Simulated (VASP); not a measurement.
# As (R-3m) in VASP: notebook

Runs on As. Level: revPBE. Tasks: relaxation of cell and atoms, single point.

Everything below comes from runs of VASP 6.6.1. Logs are shortened: lines on timing, memory, paths and dates and some standing lists are left out, and cuts for length are marked.

### 1 The cell of the first run

Symmetry: R-3m, No. 166, trigonal system. Conventional cell: a = 3.762 Å, b = 3.762 Å, c = 10.542 Å, α = 90.00°, β = 90.00°, γ = 120.00°. As (site symmetry 3m) has 6 As at 2.51 to 3.14 Å within 3.3 Å.

### 2 Relaxation of cell and atoms, revPBE

Contents of INCAR:

```
SYSTEM = As
PREC     = Accurate       ! precision mode
ENCUT    = 510            ! plane-wave cutoff, eV
EDIFF    = 1E-7           ! SCF threshold, eV
ISMEAR   = -1             ! smearing method
SIGMA    = 0.1            ! smearing width, eV
LREAL    = .FALSE.        ! projectors in reciprocal space
LASPH    = .TRUE.         ! aspherical terms in the spheres
NELM     = 120            ! most SCF steps
ALGO     = Normal         ! electronic algorithm
ISIF     = 3              ! what is computed and relaxed
LWAVE    = .FALSE.        ! write WAVECAR
LCHARG   = .FALSE.        ! write CHGCAR
GGA      = RE             ! functional
IBRION   = 2              ! ionic algorithm
NSW      = 80             ! ionic steps
EDIFFG   = -0.01          ! ionic threshold
GGA_COMPAT= .FALSE.      
NELMIN   = 4
```

Contents of KPOINTS:

```
Automatic mesh
0
G
  10 10 10
  0 0 0
```

Contents of POSCAR:

```
As
1.0
    1.8807975058      1.0858789463      3.5140618606
   -1.8807975058      1.0858789463      3.5140618606
    0.0000000000     -2.1717578925      3.5140618606
As
2
Direct
    0.7740000000      0.7740000000      0.7740000000
    0.2260000000      0.2260000000      0.2260000000
```

Potentials or basis: VASP PAW PBE potentials, release 64 (As_d).

Launch:

```console
cat potpaw_PBE.64/As_d/POTCAR > POTCAR
mpirun -np 1 vasp_std > vasp.out
```

OUTCAR:

```text
SYSTEM = As
   PREC = Accurate
   ENCUT = 510
   EDIFF = 1E-7
   ISMEAR = -1
   LREAL = .FALSE.
   LASPH = .TRUE.
   NELM = 120
   ISIF = 3
   GGA = RE
   IBRION = 2
   NSW = 80
   EDIFFG = -0.01
   NELMIN = 4

 ion  position               nearest neighbor table
   1  0.774  0.774  0.774-   2 2.51   2 2.51   2 2.51
   2  0.226  0.226  0.226-   1 2.51   1 2.51   1 2.51

  LATTYP: Found a trigonal (rhomboedric) cell.
 ALAT       =     4.1310002547
 COS(alpha) =     0.5854245006

  Lattice vectors:

 A1 = (   1.8807975058,   1.0858789463,   3.5140618606)
 A2 = (  -1.8807975058,   1.0858789463,   3.5140618606)
 A3 = (   0.0000000000,  -2.1717578925,   3.5140618606)

Analysis of symmetry for initial positions (statically):
=====================================================================
 Subroutine PRICEL returns:
 Original cell was already a primitive cell.

 Routine SETGRP: Setting up the symmetry group for a
 trigonal (rhombohedral) supercell.

 Subroutine GETGRP returns: Found 12 space group operations
 (whereof 12 operations were pure point group operations)
 out of a pool of 12 trial point group operations.

The static configuration has the point symmetry D_3d.

Analysis of symmetry for dynamics (positions and initial velocities):
=====================================================================
 Subroutine PRICEL returns:
 Original cell was already a primitive cell.

 Routine SETGRP: Setting up the symmetry group for a
 trigonal (rhombohedral) supercell.

 Subroutine GETGRP returns: Found 12 space group operations
 (whereof 12 operations were pure point group operations)
 out of a pool of 12 trial point group operations.

The dynamic configuration has the point symmetry D_3d.

 Subroutine INISYM returns: Found 12 space group operations
 (whereof 12 operations are pure point group operations),
 and found     1 'primitive' translations

----------------------------------------------------------------------------------------

                                     Primitive cell

  volume of cell :      43.0610

  direct lattice vectors                    reciprocal lattice vectors
     1.880797506  1.085878946  3.514061861     0.265844674  0.153485494  0.094856991
    -1.880797506  1.085878946  3.514061861    -0.265844674  0.153485494  0.094856991
     0.000000000 -2.171757893  3.514061861     0.000000000 -0.306970988  0.094856991

  length of vectors
     4.131000255  4.131000255  4.131000255     0.321292758  0.321292758  0.321292758

  position of ions in fractional coordinates (direct lattice)
     0.774000000  0.774000000  0.774000000
     0.226000000  0.226000000  0.226000000

  ion indices of the primitive-cell ions
   primitive index   ion index
                 1           1
                 2           2

----------------------------------------------------------------------------------------

 KPOINTS: Automatic mesh

Automatic generation of k-mesh.
 Grid dimensions read from file:
 generate k-points for:   10   10   10

 Generating k-lattice:

  Cartesian coordinates                     Fractional coordinates (reciprocal lattice)
     0.026584467  0.015348549  0.009485699     0.100000000  0.000000000  0.000000000
    -0.026584467  0.015348549  0.009485699     0.000000000  0.100000000  0.000000000
     0.000000000 -0.030697099  0.009485699     0.000000000  0.000000000  0.100000000

  Length of vectors
     0.032129276  0.032129276  0.032129276

  Shift w.r.t. Gamma in fractional coordinates (k-lattice)
     0.000000000  0.000000000  0.000000000

 Subroutine IBZKPT returns following result:
 ===========================================

 Found    116 irreducible k-points:

 Following reciprocal coordinates:
            Coordinates               Weight
  0.000000  0.000000  0.000000      1.000000
  0.100000  0.000000 -0.000000      6.000000
  0.200000  0.000000 -0.000000      6.000000
  0.300000  0.000000  0.000000      6.000000
  0.400000  0.000000  0.000000      6.000000
  0.500000  0.000000  0.000000      3.000000
[... 16 lines left out ...]
  0.300000  0.300000  0.000000      6.000000
  0.400000  0.300000  0.000000     12.000000
 [... further k-points ...]
   k-points           NKPTS =    116   k-points in BZ     NKDIM =    116   number of bands    NBANDS=     19
   number of dos      NEDOS =    301   number of ions     NIONS =      2
   total plane-waves  NPLWV =  27000
   dimension x,y,z NGX =    30 NGY =   30 NGZ =   30
   dimension x,y,z NGXF=    60 NGYF=   60 NGZF=   60
   ions per type =               2
   NGX,Y,Z   is equivalent  to a cutoff of  12.07, 12.07, 12.07 a.u.
   NGXF,Y,Z  is equivalent  to a cutoff of  24.15, 24.15, 24.15 a.u.
 SYSTEM =  As
   PREC   = accura    normal or accurate (medium, high low for compatibility)
   ISTART =      0    job   : 0-new  1-cont  2-samecut
   ICHARG =      2    charge: 1-file 2-atom 10-const
   ISPIN  =      1    spin polarized calculation?
   LNONCOLLINEAR =      F non collinear calculations
   LSORBIT =      F    spin-orbit coupling
   LASPH  =      T    aspherical Exc in radial PAW
   ENCUT  =  510.0 eV  37.48 Ry    6.12 a.u.   7.61  7.61  7.61*2*pi/ulx,y,z
   NELM   =    120;   NELMIN=  4; NELMDL= -5     # of ELM steps
   EDIFF  = 0.1E-06   stopping-criterion for ELM
   LREAL  =      F    real-space projection
   EDIFFG = -.1E-01   stopping-criterion for IOM
   NSW    =     80    number of steps for IOM
   IBRION =      2    ionic relax: 0-MD 1-quasi-New 2-CG
   NFREE  =      1    steps in history (QN), initial steepest desc. (CG)
   ISIF   =      3    stress and relaxation
   ISYM   =      2    0-nonsym 1-usesym 2-fastsym
   POTIM  = 0.5000    time-step for ionic-motion
   TEBEG  =    0.0;   TEEND  =   0.0 temperature during run
   PSTRESS=    0.0 pullay stress
   NELECT =      30.0000    total number of electrons
   NUPDOWN=      -1.0000    fix difference up-down
   EMIN   =  10.00;   EMAX   =-10.00  energy-range for DOS
   EFERMI =   0.00;   METHOD = LEGACY
   ISMEAR =    -1;   SIGMA  =   0.10  broadening in eV -4-tet -1-fermi 0-gaus
   EFERMI_NEDOS =   21; number of points for ismear=-14 and -15
   IALGO  =     38    algorithm
   IMIX   =      4    mixing-type and parameters
     AMIX     =   0.40;   BMIX     =  1.00
     AMIX_MAG =   1.60;   BMIX_MAG =  1.00
  volume/ion in A,a.u.               =      21.53       145.29
  Fermi-wavevector in a.u.,A,eV,Ry     =   1.451289  2.742538 28.657129  2.106240
  Thomas-Fermi vector in A             =   2.568803
   LORBIT       =      0    0 simple, 1 ext, 2 COOP (PROOUT), +10 PAW based schemes
   GGA     = RE    functional components
   LHFCALC =     F    Hartree Fock is set to
   AEXX    =    0.0000 exact exchange contribution
   IVDW    =     0    specifies the selected vdW correction
   LEPSILON=     F    determine dielectric tensor
   LRPA    =     F    only Hartree local field effects (RPA)
 conjugate gradient relaxation of ions
 non-spin polarized calculation
  energy-cutoff  :      510.00
  volume of cell :       43.06
 maximum number of plane-waves:      1138
   NGX = 15   NGY = 15   NGZ = 15

--------------------------------------- Ionic step        1  -------------------------------------------

 number of electron      29.9999982 magnetization

 Free energy of the ion-electron system (eV)
  ---------------------------------------------------
  ext. energy  EPLUGINS =         0.00000000
  ---------------------------------------------------
  free energy    TOTEN  =        -8.68594294 eV

  energy without entropy =       -8.67941962  energy(sigma->0) =       -8.68268128

------------------------ aborting loop because EDIFF is reached ----------------------------------------

  FORCE on cell =-STRESS in cart. coord.  units (eV):
  Direction    XX          YY          ZZ          XY          YZ          ZX
  --------------------------------------------------------------------------------------
  -------------------------------------------------------------------------------------
  Total        1.4214071      1.4214071      1.2708981      0.0000000      0.0000000      0.0000000
  in kB       52.8865176     52.8865176     47.2865058      0.0000000      0.0000000      0.0000000
  external PRESSURE =      51.0198470 kB  Pullay stress =       0.0000000 kB
[... 89 lines left out ...]
  FREE ENERGIE OF THE ION-ELECTRON SYSTEM (eV)
  ---------------------------------------------------
  free  energy   TOTEN  =        -8.7294437672 eV

  energy  without entropy=       -8.7229325749  energy(sigma->0) =       -8.72618817

 E-fermi :   3.1764     XC(G=0): -10.0221

 val. band max:        3.1442379026   @ k =   0.4000   0.1000   0.1000
 cond. band min:       3.2002285987   @ k =   0.4000   0.2000   0.2000
 fundamental gap:      0.0559906961
 Fermi energy:         3.1763651483

 k-point     1 :       0.0000    0.0000    0.0000
  band No.  band energies     occupation
      1     -33.1814      2.00000
      2     -33.1814      2.00000
      3     -33.1461      2.00000
      4     -33.1461      2.00000
      5     -33.1137      2.00000
      6     -33.0888      2.00000
[... 505 lines left out ...]
      6     -33.1042      2.00000
[... 11 lines left out ...]
     18       6.9352      0.00000
     19       8.7677      0.00000

 [... further k-points ...]

[... ionic steps 4 to 37 ...]

--------------------------------------- Ionic step       38  -------------------------------------------

 number of electron      29.9999945 magnetization

------------------------ aborting loop because EDIFF is reached ----------------------------------------
[... 67 lines left out ...]
--------------------------------------- Ionic step       40  -------------------------------------------

 number of electron      29.9999943 magnetization

 Free energy of the ion-electron system (eV)
  ---------------------------------------------------
  ext. energy  EPLUGINS =         0.00000000
  ---------------------------------------------------
  free energy    TOTEN  =        -8.78490148 eV

  energy without entropy =       -8.78312766  energy(sigma->0) =       -8.78401457

 E-fermi :   1.6090     XC(G=0):  -8.6026

 val. band max:        1.4386962540   @ k =   0.5000   0.5000   0.5000
 cond. band min:       1.9304740571   @ k =   0.4000   0.1000   0.1000
 fundamental gap:      0.4917778030
 Fermi energy:         1.6089650423

 k-point     1 :       0.0000    0.0000    0.0000
  band No.  band energies     occupation
      1     -34.5153      2.00000
      2     -34.5153      2.00000
      3     -34.4810      2.00000
      4     -34.4810      2.00000
      5     -34.4261      2.00000
      6     -34.4112      2.00000
[... 505 lines left out ...]
      6     -34.4282      2.00000
[... 11 lines left out ...]
     18       4.7779      0.00000
     19       7.9797      0.00000

 [... further k-points ...]
[... 5 lines left out ...]
  --------------------------------------------------------------------------------------
  -------------------------------------------------------------------------------------
  Total        0.0161317      0.0161317     -0.0199233      0.0000000     -0.0000000      0.0000000
  in kB        0.4361706      0.4361706     -0.5386883      0.0000000     -0.0000000      0.0000000
  external PRESSURE =       0.1112177 kB  Pullay stress =       0.0000000 kB
[... 17 lines left out ...]
  FREE ENERGIE OF THE ION-ELECTRON SYSTEM (eV)
  ---------------------------------------------------
  free  energy   TOTEN  =        -8.7849014783 eV

  energy  without entropy=       -8.7831276554  energy(sigma->0) =       -8.78401457

 reached required accuracy - stopping structural energy minimisation
```

It took 29 min on 1 thread of Intel Xeon Platinum 8488C (Sapphire Rapids), shared host; peak memory 0.23 GiB.

Results:

* Free energy: -8.7849 eV
* Relaxed volume: 29.63 Å³/atom
* Relaxed cell: a = 5.541 Å, b = 5.541 Å, c = 5.541 Å, α = 38.51°, β = 38.51°, γ = 38.51°
* Space group after relaxing (to 0.1 Å): R-3m (No. 166)
* Energy gained by relaxing: 49.5 meV/atom
* Ionic steps: 40
* Pressure after relaxing: 0.0 GPa

Step by step:
```csv
step,energy change (eV),largest force (eV/Å),pressure (GPa),volume (Å³)
1,0.0000,0.4693,5.10,43.06
2,-0.0215,0.4926,-2.69,47.48
3,-0.0435,0.1241,0.29,45.55
4,-0.0435,0.1351,0.11,45.60
5,-0.0452,0.0937,0.04,45.84
6,-0.0477,0.0348,-0.15,46.58
7,-0.0494,0.0382,0.06,46.63
8,-0.0519,0.0523,0.67,46.76
9,-0.0530,0.0012,0.39,47.05
10,-0.0538,0.0923,-0.02,47.54
11,-0.0538,0.1032,-0.12,47.59
12,-0.0538,0.0974,-0.03,47.56
13,-0.0543,0.0894,-0.08,47.74
14,-0.0555,0.0649,-0.15,48.29
15,-0.0573,0.0013,-0.27,49.36
16,-0.0589,0.1679,-0.23,51.48
17,-0.0506,0.6838,0.72,55.61
18,0.1551,2.3679,3.48,63.38
19,-0.0112,1.1649,1.80,55.76
20,-0.0326,0.9383,1.11,56.10
21,-0.0664,0.3188,-0.46,57.00
22,-0.0701,0.0299,-1.16,57.42
23,-0.0751,0.0029,-0.96,57.09
24,-0.0842,0.0808,-0.28,56.12
25,-0.0852,0.1219,0.04,55.67
26,-0.0859,0.0760,0.20,55.68
27,-0.0868,0.0629,0.55,55.71
28,-0.0872,0.0635,0.60,55.79
29,-0.0884,0.0644,0.50,56.04
30,-0.0906,0.0648,0.44,56.54
31,-0.0946,0.0701,0.24,57.54
32,-0.0981,0.0932,-0.08,59.54
33,-0.0988,0.0312,-0.22,59.56
34,-0.0988,0.0121,-0.20,59.56
35,-0.0989,0.0241,0.08,59.25
36,-0.0989,0.0145,-0.01,59.33
37,-0.0989,0.0064,-0.03,59.29
38,-0.0989,0.0177,-0.02,59.19
39,-0.0990,0.0106,0.00,59.22
40,-0.0990,0.0019,0.01,59.26
```

Final structure:
```
As
1.0
     1.82722    1.05495    5.12342
    -1.82722    1.05495    5.12342
     0.00000   -2.10990    5.12342
As
2
Cartesian
  0.0000 0.0000 12.1182
  0.0000 0.0000 3.2521
```

Caveat: the volume moved by over 15 % at a fixed basis, so the end points are rough; the PAW data sets were made with another functional, which shifts forces and pressure a little. revPBE gives volumes clearly too large for solids.

### 3 Single point, revPBE

This run uses another cell than the first one, of 40.41 Å³/atom.

Contents of INCAR:

```
SYSTEM = As
PREC = Accurate
ENCUT = 500
EDIFF = 1E-6
ISMEAR = -1
SIGMA = 0.1
LREAL = .FALSE.
LASPH = .TRUE.
NELM = 120
ALGO = Normal
ISIF = 2
LWAVE = .FALSE.
LCHARG = .FALSE.
GGA = RE
NBANDS = 12
GGA_COMPAT = .FALSE.
```

Contents of KPOINTS:

```
regular mesh
0
G
  5 5 5
  0 0 0
```

Contents of POSCAR:

```
As
1.0
    1.8175123080      1.0493412203      7.0626426768
   -1.8175123080      1.0493412203      7.0626426768
    0.0000000000     -2.0986824405      7.0626426768
As
2
Direct
    0.8005360234      0.8005360234      0.8005360234
    0.1994639766      0.1994639766      0.1994639766
```

Potentials or basis: VASP PAW PBE potentials, release 64 (As).

Launch:

```console
cat potpaw_PBE.64/As/POTCAR > POTCAR
mpirun -np 1 vasp_std > vasp.out
```

Wall time 60 s (1 thread of Intel Xeon 8481C, shared host); peak memory 0.35 GiB.

Results (log left out):

```yaml
Free_energy: -8.7882 eV
Pressure: 0.4 GPa
Largest_force: 0.039 eV/Å
Band_gap_on_the_k_mesh: 1.81 eV (least direct gap 1.85 eV)
```

Forces in eV/Å, atoms in the order of the input:
```
As   0.000  0.000 -0.039
As   0.000  0.000  0.039
```

Stress tensor (GPa, compression positive):
```
0.46 0.00 0.00
0.00 0.46 0.00
0.00 0.00 0.16
```

Levels at points of the mesh, in eV from the valence-band top:
```tsv
k point	band 1	band 2	band 3	band 4	band 5	band 6	band 7	band 8	band 9	band 10
(0.00, 0.00, 0.00)	-13.26	-7.01	-0.53	0.00	0.00	2.03	3.50	3.50	6.09	8.65
```

Caveat: the PAW data sets were made with another functional, which shifts forces and pressure a little.
